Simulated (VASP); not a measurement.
# WS2 (P6_3/mmc) in VASP: relaxation of cell and atoms with PBE+D3(BJ)

Aim: the relaxation of cell and atoms of WS2 with PBE+D3(BJ).

Everything below comes from runs of VASP 6.6.1. Logs are shortened: lines on timing, memory, paths and dates and some standing lists are left out, and cuts for length are marked.

## 1. The cell of the first run

It takes space group P6_3/mmc (No. 194, hexagonal). Conventional cell: a = 3.262 Å, b = 3.262 Å, c = 13.670 Å, α = 90.00°, β = 90.00°, γ = 120.00°. Within 3.3 Å of W (site symmetry -6m2) lie 6 S at 2.47 Å and 6 W at 3.26 Å. S (site symmetry 3m) has 3 W at 2.47 Å and 7 S at 3.20 to 3.26 Å within 3.3 Å.

## 2. Relaxation of cell and atoms, PBE+D3(BJ)

Input file INCAR:

```
SYSTEM = WS2
PREC     = Accurate       ! precision mode
ENCUT    = 600            ! plane-wave cutoff, eV
EDIFF    = 1E-6           ! SCF threshold, eV
ISMEAR   = -1             ! smearing method
SIGMA    = 0.02           ! smearing width, eV
LREAL    = .False.        ! projectors in reciprocal space
LASPH    = .True.         ! aspherical terms in the spheres
NELM     = 80             ! most SCF steps
ALGO     = Normal         ! electronic algorithm
ISIF     = 3              ! what is computed and relaxed
LWAVE    = .False.        ! write WAVECAR
LCHARG   = .False.        ! write CHGCAR
GGA      = PE             ! functional
IVDW     = 12             ! dispersion correction
IBRION   = 2              ! ionic algorithm
NSW      = 80             ! ionic steps
EDIFFG   = -0.005         ! ionic threshold
```

Input file KPOINTS:

```
regular mesh
0
Gamma
  12 12 2
  0 0 0
```

Input file POSCAR:

```
WS2
1.0
    3.2618867400      0.0000000000      0.0000000000
   -1.6309433700      2.8248767800      0.0000000000
    0.0000000000      0.0000000000     13.6701840500
W S
2 4
Direct
    0.6666666700      0.3333333300      0.2500000000
    0.3333333300      0.6666666700      0.7500000000
    0.6666666700      0.3333333300      0.6330820000
    0.3333333300      0.6666666700      0.3669180000
    0.6666666700      0.3333333300      0.8669180000
    0.3333333300      0.6666666700      0.1330820000
```

Potentials or basis: VASP PAW PBE potentials, release 64 (W_sv, S).

The run is started by

```sh
$ cat potpaw_PBE.64/W_sv/POTCAR potpaw_PBE.64/S/POTCAR > POTCAR
$ mpirun -np 1 vasp_std > vasp.out
```

OUTCAR:

```text
SYSTEM = WS2
   PREC = Accurate
   ENCUT = 600
   EDIFF = 1E-6
   ISMEAR = -1
   LREAL = .False.
   LASPH = .True.
   NELM = 80
   ISIF = 3
   GGA = PE
   IVDW = 12
   IBRION = 2
   NSW = 80
   EDIFFG = -0.005
 IVDW          = 12

 ion  position               nearest neighbor table
   1  0.667  0.333  0.250-   4 2.47   6 2.47   4 2.47   6 2.47   4 2.47   6 2.47
   2  0.333  0.667  0.750-   3 2.47   5 2.47   3 2.47   5 2.47   3 2.47   5 2.47
   3  0.667  0.333  0.633-   2 2.47   2 2.47   2 2.47
   4  0.333  0.667  0.367-   1 2.47   1 2.47   1 2.47
   5  0.667  0.333  0.867-   2 2.47   2 2.47   2 2.47
   6  0.333  0.667  0.133-   1 2.47   1 2.47   1 2.47

  LATTYP: Found a hexagonal cell.
 ALAT       =     3.2618867400
 C/A-ratio  =     4.1908824983

  Lattice vectors:

 A1 = (   3.2618867400,   0.0000000000,   0.0000000000)
 A2 = (  -1.6309433700,   2.8248767800,   0.0000000000)
 A3 = (   0.0000000000,   0.0000000000,  13.6701840500)

Analysis of symmetry for initial positions (statically):
=====================================================================
 Subroutine PRICEL returns:
 Original cell was already a primitive cell.

 Routine SETGRP: Setting up the symmetry group for a
 hexagonal supercell.

 Subroutine GETGRP returns: Found 24 space group operations
 (whereof 12 operations were pure point group operations)
 out of a pool of 24 trial point group operations.

The static configuration has the point symmetry D_3d.
 The point group associated with its full space group is D_6h.

Analysis of symmetry for dynamics (positions and initial velocities):
=====================================================================
 Subroutine PRICEL returns:
 Original cell was already a primitive cell.

 Routine SETGRP: Setting up the symmetry group for a
 hexagonal supercell.

 Subroutine GETGRP returns: Found 24 space group operations
 (whereof 12 operations were pure point group operations)
 out of a pool of 24 trial point group operations.

The dynamic configuration has the point symmetry D_3d.
 The point group associated with its full space group is D_6h.

 Subroutine INISYM returns: Found 24 space group operations
 (whereof 12 operations are pure point group operations),
 and found     1 'primitive' translations

----------------------------------------------------------------------------------------

                                     Primitive cell

  volume of cell :     125.9629

  direct lattice vectors                    reciprocal lattice vectors
     3.261886740  0.000000000  0.000000000     0.306571037  0.176998871  0.000000000
[... 93 lines left out ...]
   NELM   =     80;   NELMIN=  2; NELMDL= -5     # of ELM steps
   EDIFF  = 0.1E-05   stopping-criterion for ELM
   LREAL  =      F    real-space projection
   EDIFFG = -.5E-02   stopping-criterion for IOM
   NSW    =     80    number of steps for IOM
   IBRION =      2    ionic relax: 0-MD 1-quasi-New 2-CG
   NFREE  =      1    steps in history (QN), initial steepest desc. (CG)
   ISIF   =      3    stress and relaxation
   ISYM   =      2    0-nonsym 1-usesym 2-fastsym
   POTIM  = 0.5000    time-step for ionic-motion
   TEBEG  =    0.0;   TEEND  =   0.0 temperature during run
   PSTRESS=    0.0 pullay stress
   NELECT =      52.0000    total number of electrons
   NUPDOWN=      -1.0000    fix difference up-down
   EMIN   =  10.00;   EMAX   =-10.00  energy-range for DOS
   EFERMI =   0.00;   METHOD = LEGACY
   ISMEAR =    -1;   SIGMA  =   0.02  broadening in eV -4-tet -1-fermi 0-gaus
   EFERMI_NEDOS =   21; number of points for ismear=-14 and -15
   IALGO  =     38    algorithm
   IMIX   =      4    mixing-type and parameters
     AMIX     =   0.40;   BMIX     =  1.00
     AMIX_MAG =   1.60;   BMIX_MAG =  1.00
  volume/ion in A,a.u.               =      20.99       141.67
  Fermi-wavevector in a.u.,A,eV,Ry     =   1.218976  2.303530 20.216919  1.485902
  Thomas-Fermi vector in A             =   2.354244
   LORBIT       =      0    0 simple, 1 ext, 2 COOP (PROOUT), +10 PAW based schemes
   GGA     = PE    functional components
   LHFCALC =     F    Hartree Fock is set to
   AEXX    =    0.0000 exact exchange contribution
   IVDW    =    12    specifies the selected vdW correction
   LEPSILON=     F    determine dielectric tensor
   LRPA    =     F    only Hartree local field effects (RPA)
 conjugate gradient relaxation of ions
 non-spin polarized calculation
  energy-cutoff  :      600.00
  volume of cell :      125.96
 maximum number of plane-waves:      4267
 NGX is ok and might be reduce to    28
   NGX = 13   NGY = 13   NGZ = 55

--------------------------------------- Ionic step        1  -------------------------------------------

 number of electron      52.0000003 magnetization

 Free energy of the ion-electron system (eV)
  ---------------------------------------------------
  ext. energy  EPLUGINS =         0.00000000
  ---------------------------------------------------
  free energy    TOTEN  =       -47.15773722 eV

  energy without entropy =      -47.15773722  energy(sigma->0) =      -47.15773722

 E-fermi :   5.8615     XC(G=0):  -9.9377

 val. band max:        5.2977512404   @ k =   0.0000   0.0000   0.0000
 cond. band min:       6.5779408521   @ k =   0.3333   0.3333   0.0000
 fundamental gap:      1.2801896117
 Fermi energy:         5.8614503435

 k-point     1 :       0.0000    0.0000    0.0000
  band No.  band energies     occupation
      1     -69.2613      2.00000
      2     -69.2613      2.00000
      3     -33.4207      2.00000
      4     -33.4207      2.00000
      5     -33.3329      2.00000
      6     -33.3329      2.00000
[... 932 lines left out ...]
  FREE ENERGIE OF THE ION-ELECTRON SYSTEM (eV)
  ---------------------------------------------------
  free  energy   TOTEN  =       -49.6439011420 eV

  energy  without entropy=      -49.6439011420  energy(sigma->0) =      -49.64390114

[... ionic steps 4 to 28 ...]

--------------------------------------- Ionic step       29  -------------------------------------------

 number of electron      51.9999998 magnetization

------------------------ aborting loop because EDIFF is reached ----------------------------------------
[... 83 lines left out ...]
--------------------------------------- Ionic step       31  -------------------------------------------

 number of electron      51.9999998 magnetization

 Free energy of the ion-electron system (eV)
  ---------------------------------------------------
  ext. energy  EPLUGINS =         0.00000000
  ---------------------------------------------------
  free energy    TOTEN  =       -47.19332336 eV

  energy without entropy =      -47.19332336  energy(sigma->0) =      -47.19332336

 E-fermi :   8.2025     XC(G=0): -11.0757

 val. band max:        7.7256328341   @ k =   0.0000   0.0000   0.0000
 cond. band min:       8.6332898482   @ k =   0.1667   0.1667   0.0000
 fundamental gap:      0.9076570141
 Fermi energy:         8.2025428925

 k-point     1 :       0.0000    0.0000    0.0000
  band No.  band energies     occupation
      1     -66.9246      2.00000
      2     -66.9246      2.00000
      3     -31.1819      2.00000
      4     -31.1818      2.00000
      5     -31.0043      2.00000
      6     -31.0043      2.00000
[... 844 lines left out ...]
  FREE ENERGIE OF THE ION-ELECTRON SYSTEM (eV)
  ---------------------------------------------------
  free  energy   TOTEN  =       -49.8029704111 eV

  energy  without entropy=      -49.8029704111  energy(sigma->0) =      -49.80297041

 reached required accuracy - stopping structural energy minimisation
```

OSZICAR:

```text
N       E                     dE             d eps       ncg     rms          rms(c)
DAV:   1     0.543512078289E+03    0.54351E+03   -0.30665E+04  2644   0.180E+03
[... 287 lines left out ...]
  30 F= -.49802923E+02 E0= -.49802923E+02  d E =0.444689E-04
       N       E                     dE             d eps       ncg     rms          rms(c)
DAV:   1    -0.471933711644E+02    0.92158E-03   -0.31295E-03  2465   0.418E-01    0.121E-01
DAV:   2    -0.471933354492E+02    0.35715E-04   -0.40260E-04  2829   0.122E-01    0.487E-02
DAV:   3    -0.471933254866E+02    0.99625E-05   -0.87979E-05  2464   0.436E-02    0.232E-02
DAV:   4    -0.471933229581E+02    0.25285E-05   -0.10073E-05  2665   0.206E-02    0.810E-03
DAV:   5    -0.471933233606E+02   -0.40254E-06   -0.29310E-06  2232   0.101E-02
  31 F= -.49802970E+02 E0= -.49802970E+02  d E =-.301006E-05
```

CONTCAR:

```text
WS2
   1.00000000000000
     3.1544718226141479    0.0000000000000001   -0.0000000000000000
    -1.5772359113070740    2.7318527329093483   -0.0000000000000000
    -0.0000000000000000   -0.0000000000000000   12.1427661345166147
  W               S
     2     4
Direct
     0.6666666699999979    0.3333333300000021    0.2500000000000000
     0.3333333300000021    0.6666666699999979    0.7500000000000000
     0.6666666699999979    0.3333333300000021    0.6203270834736596
     0.3333333300000021    0.6666666699999979    0.3796729165263401
     0.6666666699999979    0.3333333300000021    0.8796729165263404
     0.3333333300000021    0.6666666699999979    0.1203270834736598

  0.00000000E+00  0.00000000E+00  0.00000000E+00
  0.00000000E+00  0.00000000E+00  0.00000000E+00
  0.00000000E+00  0.00000000E+00  0.00000000E+00
  0.00000000E+00  0.00000000E+00  0.00000000E+00
  0.00000000E+00  0.00000000E+00  0.00000000E+00
  0.00000000E+00  0.00000000E+00  0.00000000E+00
```

Wall time 32 min (1 thread of Intel Xeon 6975P-C (Granite Rapids), shared host); peak memory 0.42 GiB.

Results:

```yaml
Free_energy: -49.8030 eV
Relaxed_volume: 17.44 Å³/atom
Relaxed_cell: a = 3.154 Å, b = 3.154 Å, c = 12.143 Å, α = 90.00°, β = 90.00°, γ = 120.00°
Space_group_after_relaxing_to_0.1_Å: P6_3/mmc (No. 194)
Energy_gained_by_relaxing: 82.2 meV/atom
Ionic_steps: 31
Pressure_after_relaxing: 0.0 GPa
Band_gap_on_the_k_mesh: 0.91 eV (least direct gap 1.83 eV)
Dispersion_energy_per_atom: -0.435 eV
```

The path:
```tsv
step	energy change (eV)	largest force (eV/Å)	pressure (GPa)	volume (Å³)
1	0.0000	0.9606	-10.55	125.96
2	1.1930	4.3495	31.36	102.40
3	-0.3341	0.3736	-1.06	117.71
4	-0.3349	0.4326	-0.62	117.40
5	-0.3349	0.4653	-0.38	117.23
6	-0.3647	0.1796	-0.08	115.56
7	-0.3649	0.1566	-0.06	115.42
8	-0.3759	0.1055	-0.48	115.01
9	-0.4037	0.0390	-1.65	113.75
10	-0.4351	0.2979	-3.75	111.18
11	-0.4374	0.2914	-3.70	111.03
12	-0.4441	0.2725	-3.55	110.57
13	-0.4563	0.2344	-3.22	109.66
14	-0.4756	0.1566	-2.47	107.83
15	-0.4844	0.0022	-0.61	104.19
16	-0.4868	0.0518	-1.34	105.55
17	-0.4870	0.0435	-1.24	105.34
18	-0.4888	0.0212	-1.00	105.32
19	-0.4920	0.0467	-0.25	105.26
20	-0.4921	0.0671	-0.04	105.24
21	-0.4924	0.0492	-0.10	105.23
22	-0.4927	0.0006	-0.25	105.20
23	-0.4929	0.0088	-0.10	105.08
24	-0.4929	0.0156	0.01	105.00
25	-0.4929	0.0155	0.00	104.98
26	-0.4930	0.0136	0.00	104.92
27	-0.4931	0.0115	0.02	104.81
28	-0.4932	0.0060	0.03	104.58
29	-0.4932	0.0073	0.03	104.63
30	-0.4932	0.0206	-0.13	104.68
31	-0.4932	0.0010	-0.01	104.64
```

Final structure:
```xyz
6
Lattice="3.1545 0.0000 0.0000 -1.5772 2.7319 0.0000 0.0000 0.0000 12.1428" Properties=species:S:1:pos:R:3 pbc="T T T"
W     1.5772    0.9106    3.0357
W     0.0000    1.8212    9.1071
S     1.5772    0.9106    7.5325
S     0.0000    1.8212    4.6103
S     1.5772    0.9106   10.6817
S     0.0000    1.8212    1.4611
```

Levels at points of the mesh, in eV from the valence-band top:
| k point | band 24 | band 25 | band 26 | band 27 | band 28 | band 29 |
| --- | --- | --- | --- | --- | --- | --- |
| (0.00, 0.00, 0.00) | -1.42 | -1.28 | 0.00 | 2.26 | 2.26 | 2.28 |
| (0.50, 0.00, 0.00) | -1.78 | -1.78 | -1.56 | 2.29 | 2.34 | 2.55 |
| (0.00, 0.00, 0.50) | -2.24 | -0.31 | -0.31 | 2.25 | 2.25 | 2.25 |
| (0.50, 0.00, 0.50) | -1.90 | -1.65 | -1.65 | 2.31 | 2.31 | 2.74 |

Caveat: the volume moved by over 15 % at a fixed basis, so the end points are rough; spin-orbit coupling is left out, which moves the levels of the heavy elements.
